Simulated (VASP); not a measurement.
# Re in VASP: a series of runs

The runs below take Re through single point, with PBE.

Everything below comes from runs of VASP 6.6.1. Logs are shortened: lines on timing, memory, paths and dates and some standing lists are left out, and cuts for length are marked.

## 1. The cell of the first run

The cell holds a slab with vacuum, 1 atom: a = 2.732 Å, b = 2.732 Å, c = 16.000 Å, α = 90.00°, β = 90.00°, γ = 120.00°.

## 2. Single point, PBE (plane stretched by 1.06)

INCAR reads:

```
PREC = Accurate
ENCUT = 520
EDIFF = 1E-6
ISMEAR = -1
SIGMA = 0.03
LREAL = False
LASPH = True
NELM = 120
ALGO = Normal
ISIF = 2
LWAVE = False
LCHARG = True
LDIPOL = True
IDIPOL = 3
DIPOL = 0.5 0.5 0.500
GGA = PE
LELF = True
LVHAR = True
LVACPOTAV = True
NBANDS = 10
GGA_COMPAT = False
NELMDL = -8
```

KPOINTS reads:

```
regular mesh
0
Gamma
  15 15 1
```

POSCAR reads:

```
Re
1.0
    2.7317066263      0.0000000000      0.0000000000
   -1.3658533132      2.3657273341      0.0000000000
    0.0000000000      0.0000000000     16.0000000000
Re
1
Direct
    0.0000000000      0.0000000000      0.5000000000
```

Potentials or basis: VASP PAW PBE potentials, release 64 (Re).

On the command line:

```sh
cat potpaw_PBE.64/Re/POTCAR > POTCAR
mpirun -np 1 vasp_std > vasp.out
```

OUTCAR:

```text
PREC = Accurate
   ENCUT = 520
   EDIFF = 1E-6
   ISMEAR = -1
   LREAL = False
   LASPH = True
   NELM = 120
   ISIF = 2
   GGA = PE
   NELMDL = -8

 ion  position               nearest neighbor table
   1  0.000  0.000  0.500-

  LATTYP: Found a hexagonal cell.
 ALAT       =     2.7317066263
 C/A-ratio  =     5.8571443383

  Lattice vectors:

 A1 = (   2.7317066263,   0.0000000000,   0.0000000000)
 A2 = (  -1.3658533132,   2.3657273341,   0.0000000000)
 A3 = (   0.0000000000,   0.0000000000,  16.0000000000)

Analysis of symmetry for initial positions (statically):
=====================================================================
 Subroutine PRICEL returns:
 Original cell was already a primitive cell.

 Routine SETGRP: Setting up the symmetry group for a
 hexagonal supercell.

 Subroutine GETGRP returns: Found 24 space group operations
 (whereof 24 operations were pure point group operations)
 out of a pool of 24 trial point group operations.

The static configuration has the point symmetry D_6h.

Analysis of symmetry for dynamics (positions and initial velocities):
=====================================================================
 Subroutine PRICEL returns:
 Original cell was already a primitive cell.

 Routine SETGRP: Setting up the symmetry group for a
 hexagonal supercell.

 Subroutine GETGRP returns: Found 24 space group operations
 (whereof 24 operations were pure point group operations)
 out of a pool of 24 trial point group operations.

The dynamic configuration has the point symmetry D_6h.

 Subroutine INISYM returns: Found 24 space group operations
 (whereof 24 operations are pure point group operations),
 and found     1 'primitive' translations

----------------------------------------------------------------------------------------

                                     Primitive cell

  volume of cell :     103.3996

  direct lattice vectors                    reciprocal lattice vectors
     2.731706626  0.000000000  0.000000000     0.366071521  0.211351491  0.000000000
    -1.365853313  2.365727334  0.000000000     0.000000000  0.422702983  0.000000000
     0.000000000  0.000000000 16.000000000     0.000000000  0.000000000  0.062500000

  length of vectors
     2.731706626  2.731706626 16.000000000     0.422702983  0.422702983  0.062500000

  position of ions in fractional coordinates (direct lattice)
     0.000000000  0.000000000  0.500000000

  ion indices of the primitive-cell ions
   primitive index   ion index
                 1           1

----------------------------------------------------------------------------------------

 KPOINTS: regular mesh

Automatic generation of k-mesh.
 Grid dimensions read from file:
 generate k-points for:   15   15    1

 Generating k-lattice:

  Cartesian coordinates                     Fractional coordinates (reciprocal lattice)
     0.024404768  0.014090099  0.000000000     0.066666667  0.000000000  0.000000000
     0.000000000  0.028180199  0.000000000     0.000000000  0.066666667  0.000000000
     0.000000000  0.000000000  0.062500000     0.000000000  0.000000000  1.000000000

  Length of vectors
     0.028180199  0.028180199  0.062500000

  Shift w.r.t. Gamma in fractional coordinates (k-lattice)
     0.000000000  0.000000000  0.000000000

 Subroutine IBZKPT returns following result:
 ===========================================

 Found     27 irreducible k-points:

 Following reciprocal coordinates:
            Coordinates               Weight
  0.000000  0.000000  0.000000      1.000000
  0.066667 -0.000000  0.000000      6.000000
  0.133333  0.000000  0.000000      6.000000
  0.200000 -0.000000  0.000000      6.000000
  0.266667  0.000000  0.000000      6.000000
  0.333333  0.000000  0.000000      6.000000
[... 16 lines left out ...]
  0.333333  0.200000  0.000000     12.000000
  0.400000  0.200000  0.000000      6.000000
 [... further k-points ...]
   k-points           NKPTS =     27   k-points in BZ     NKDIM =     27   number of bands    NBANDS=     10
   number of dos      NEDOS =    301   number of ions     NIONS =      1
   total plane-waves  NPLWV =  48000
   dimension x,y,z NGX =    20 NGY =   20 NGZ =  120
   dimension x,y,z NGXF=    40 NGYF=   40 NGZF=  240
   ions per type =               1
   NGX,Y,Z   is equivalent  to a cutoff of  12.17, 12.17, 12.47 a.u.
   NGXF,Y,Z  is equivalent  to a cutoff of  24.34, 24.34, 24.94 a.u.
 SYSTEM =  unknown system
   PREC   = accura    normal or accurate (medium, high low for compatibility)
   ISTART =      0    job   : 0-new  1-cont  2-samecut
   ICHARG =      2    charge: 1-file 2-atom 10-const
   ISPIN  =      1    spin polarized calculation?
   LNONCOLLINEAR =      F non collinear calculations
   LSORBIT =      F    spin-orbit coupling
   LASPH  =      T    aspherical Exc in radial PAW
   ENCUT  =  520.0 eV  38.22 Ry    6.18 a.u.   5.08  5.08 29.75*2*pi/ulx,y,z
   NELM   =    120;   NELMIN=  2; NELMDL= -8     # of ELM steps
   EDIFF  = 0.1E-05   stopping-criterion for ELM
   LREAL  =      F    real-space projection
   EDIFFG = 0.1E-04   stopping-criterion for IOM
   NSW    =      0    number of steps for IOM
   IBRION =     -1    ionic relax: 0-MD 1-quasi-New 2-CG
   NFREE  =      0    steps in history (QN), initial steepest desc. (CG)
   ISIF   =      2    stress and relaxation
   ISYM   =      2    0-nonsym 1-usesym 2-fastsym
   POTIM  = 0.5000    time-step for ionic-motion
   TEBEG  =    0.0;   TEEND  =   0.0 temperature during run
   PSTRESS=    0.0 pullay stress
   NELECT =       7.0000    total number of electrons
   NUPDOWN=      -1.0000    fix difference up-down
   EMIN   =  10.00;   EMAX   =-10.00  energy-range for DOS
   EFERMI =   0.00;   METHOD = LEGACY
   ISMEAR =    -1;   SIGMA  =   0.03  broadening in eV -4-tet -1-fermi 0-gaus
   EFERMI_NEDOS =   21; number of points for ismear=-14 and -15
   IALGO  =     38    algorithm
   IMIX   =      4    mixing-type and parameters
     AMIX     =   0.40;   BMIX     =  1.00
     AMIX_MAG =   1.60;   BMIX_MAG =  1.00
  volume/ion in A,a.u.               =     103.40       697.77
  Fermi-wavevector in a.u.,A,eV,Ry     =   0.667218  1.260860  6.057045  0.445180
  Thomas-Fermi vector in A             =   1.741758
   LORBIT       =      0    0 simple, 1 ext, 2 COOP (PROOUT), +10 PAW based schemes
   GGA     = PE    functional components
   LHFCALC =     F    Hartree Fock is set to
   AEXX    =    0.0000 exact exchange contribution
   IVDW    =     0    specifies the selected vdW correction
   LEPSILON=     F    determine dielectric tensor
   LRPA    =     F    only Hartree local field effects (RPA)
 non-spin polarized calculation
  energy-cutoff  :      520.00
  volume of cell :      103.40
 maximum number of plane-waves:      2809
   NGX = 11   NGY = 11   NGZ = 59

 number of electron       6.9999999 magnetization

 dipolmoment           0.000000      0.000000     -0.000000 electrons x Angstroem

 Free energy of the ion-electron system (eV)
  ---------------------------------------------------
  ext. energy  EPLUGINS =         0.00000000
  ---------------------------------------------------
  free energy    TOTEN  =        -9.60110241 eV

  energy without entropy =       -9.59685017  energy(sigma->0) =       -9.59897629

 E-fermi :  -3.6715     XC(G=0):  -3.2552

 val. band max:       -3.7189574417   @ k =   0.0667   0.0667   0.0000
 cond. band min:      -3.6679724090   @ k =   0.4000   0.0000   0.0000
 fundamental gap:      0.0509850327
 Fermi energy:        -3.6714809575

 k-point     1 :       0.0000    0.0000    0.0000
  band No.  band energies     occupation
      1     -10.5215      2.00000
      2      -5.5239      2.00000
      3      -4.5640      2.00000
      4      -4.5640      2.00000
      5      -2.8455      0.00000
      6      -1.4566      0.00000
      7      -1.4566      0.00000
      8       1.6221      0.00000
      9       2.2532      0.00000
     10       2.8514      0.00000

 k-point     2 :       0.0667   -0.0000    0.0000
  band No.  band energies     occupation
      1     -10.3139      2.00000
      2      -5.4494      2.00000
      3      -4.7107      2.00000
      4      -4.3976      2.00000
      5      -3.2149      0.00000
      6      -1.5059      0.00000
      7      -1.1431      0.00000
      8       1.7358      0.00000
      9       2.4124      0.00000
     10       2.9643      0.00000

 k-point     3 :       0.1333    0.0000    0.0000
  band No.  band energies     occupation
      1      -9.7271      2.00000
      2      -5.2588      2.00000
      3      -5.0368      2.00000
      4      -3.9229      1.99954
      5      -3.9084      1.99926
      6      -1.6428      0.00000
      7      -0.5444      0.00000
      8       2.0761      0.00000
      9       2.8589      0.00000
     10       3.3031      0.00000

 k-point     4 :       0.2000   -0.0000    0.0000
  band No.  band energies     occupation
      1      -8.9110      2.00000
      2      -5.4192      2.00000
      3      -4.8414      2.00000
      4      -4.6713      2.00000
      5      -3.1283      0.00000
      6      -1.8379      0.00000
      7       0.1661      0.00000
      8       2.6410      0.00000
      9       3.5375      0.00000
     10       3.8668      0.00000
[... 222 lines left out ...]
 k-point    22 :       0.2667    0.2000    0.0000
  band No.  band energies     occupation
      1      -6.6663      2.00000
      2      -5.9033      2.00000
      3      -5.1872      2.00000
      4      -3.5799      0.09016
      5      -3.4552      0.00148
      6       1.6018      0.00000
      7       3.4993      0.00000
      8       5.8461      0.00000
      9       6.9497      0.00000
     10       7.0582      0.00000

 k-point    23 :       0.3333    0.2000    0.0000
  band No.  band energies     occupation
      1      -6.8930      2.00000
      2      -5.9868      2.00000
      3      -4.0728      2.00000
      4      -3.8014      1.97401
      5      -3.3092      0.00001
      6       2.8803      0.00000
      7       4.6185      0.00000
      8       5.5547      0.00000
      9       7.2594      0.00000
     10       8.0556      0.00000

 k-point    24 :       0.4000    0.2000    0.0000
  band No.  band energies     occupation
      1      -6.9720      2.00000
      2      -6.0081      2.00000
      3      -3.9291      1.99963
      4      -3.5791      0.08800
      5      -3.2103      0.00000
      6       3.7081      0.00000
      7       4.4668      0.00000
      8       5.2525      0.00000
      9       7.9714      0.00000
     10       8.4016      0.00000

 [... further k-points ...]

------------------------ aborting loop because EDIFF is reached ----------------------------------------

  FORCE on cell =-STRESS in cart. coord.  units (eV):
  Direction    XX          YY          ZZ          XY          YZ          ZX
  --------------------------------------------------------------------------------------
  -------------------------------------------------------------------------------------
  Total       -5.3063168     -5.3063168     -0.0121885      0.0000000     -0.0000000     -0.0000000
  in kB      -82.2214315    -82.2214315     -0.1888616      0.0000000     -0.0000000     -0.0000000
  external PRESSURE =     -54.8772416 kB  Pullay stress =       0.0000000 kB

 VOLUME and BASIS-vectors are now :
 -----------------------------------------------------------------------------
  energy-cutoff  :      520.00
  volume of cell :      103.40
      direct lattice vectors                 reciprocal lattice vectors
     2.731706626  0.000000000  0.000000000     0.366071521  0.211351491  0.000000000
    -1.365853313  2.365727334  0.000000000     0.000000000  0.422702983  0.000000000
     0.000000000  0.000000000 16.000000000     0.000000000  0.000000000  0.062500000

 POSITION                                       TOTAL-FORCE (eV/Angst)
 -----------------------------------------------------------------------------------
      0.00000      0.00000      8.00000        -0.000000      0.000000      0.000000
 -----------------------------------------------------------------------------------
    total drift:                               -0.000000      0.000000     -0.000000

  FREE ENERGIE OF THE ION-ELECTRON SYSTEM (eV)
  ---------------------------------------------------
  free  energy   TOTEN  =        -9.6011024089 eV

  energy  without entropy=       -9.5968501700  energy(sigma->0) =       -9.59897629

 vacuum level on the upper side and lower side of the slab         2.072         2.072
```

Wall time 36 s (1 thread of Intel Xeon 8481C, shared host); peak memory 0.21 GiB.

What came out:

```
Free energy            : -9.6011 eV
Band gap on the k mesh : zero (an odd number of electrons rules out a gap without spin polarisation)
```

Caveat: the cell differs from its parent crystal (plane stretched by 1.06); spin-orbit coupling is left out, which moves the levels of the heavy elements.

## 3. Single point, PBE

This run uses another cell than the first one.

INCAR reads:

```
SYSTEM = Re
PREC = Accurate
ENCUT = 520
EDIFF = 1E-6
ISMEAR = -1
SIGMA = 0.03
LREAL = .False.
LASPH = .True.
NELM = 120
ALGO = Normal
ISIF = 2
LWAVE = .False.
LCHARG = .False.
LDIPOL = .True.
IDIPOL = 3
DIPOL = 0.5 0.5 0.462
GGA = PE
NBANDS = 10
GGA_COMPAT = .False.
NELMDL = -8
```

KPOINTS reads:

```
regular mesh
0
Gamma
  15 15 1
  0 0 0
```

POSCAR reads:

```
Re
1.0
    2.5770817229      0.0000000000      0.0000000000
   -1.2885408615      2.2318182397      0.0000000000
    0.0000000000      0.0000000000     23.8000000000
Re
1
Direct
    0.0000000000      0.0000000000      0.4621848740
```

Potentials or basis: VASP PAW PBE potentials, release 64 (Re).

On the command line:

```sh
cat potpaw_PBE.64/Re/POTCAR > POTCAR
mpirun -np 1 vasp_std > vasp.out
```

Run time: 87 s. Hardware: 1 thread of Intel Xeon 8481C, shared host; peak memory 0.25 GiB.

The run converged. Its results:

| Quantity | Value |
| --- | --- |
| Free energy | -9.9431 eV |
| Band gap on the k mesh | zero (an odd number of electrons rules out a gap without spin polarisation) |

Levels at points of the mesh, in eV from the Fermi level:
```tsv
k point	band 1	band 2	band 3	band 4	band 5	band 6	band 7	band 8	band 9
(0.00, 0.00, 0.00)	-7.87	-2.53	-1.35	-1.35	0.40	2.82	2.82	5.25	5.60
```

Caveat: spin-orbit coupling is left out, which moves the levels of the heavy elements.

The gap in the log of VASP goes by the Fermi energy; the results here count the filled bands.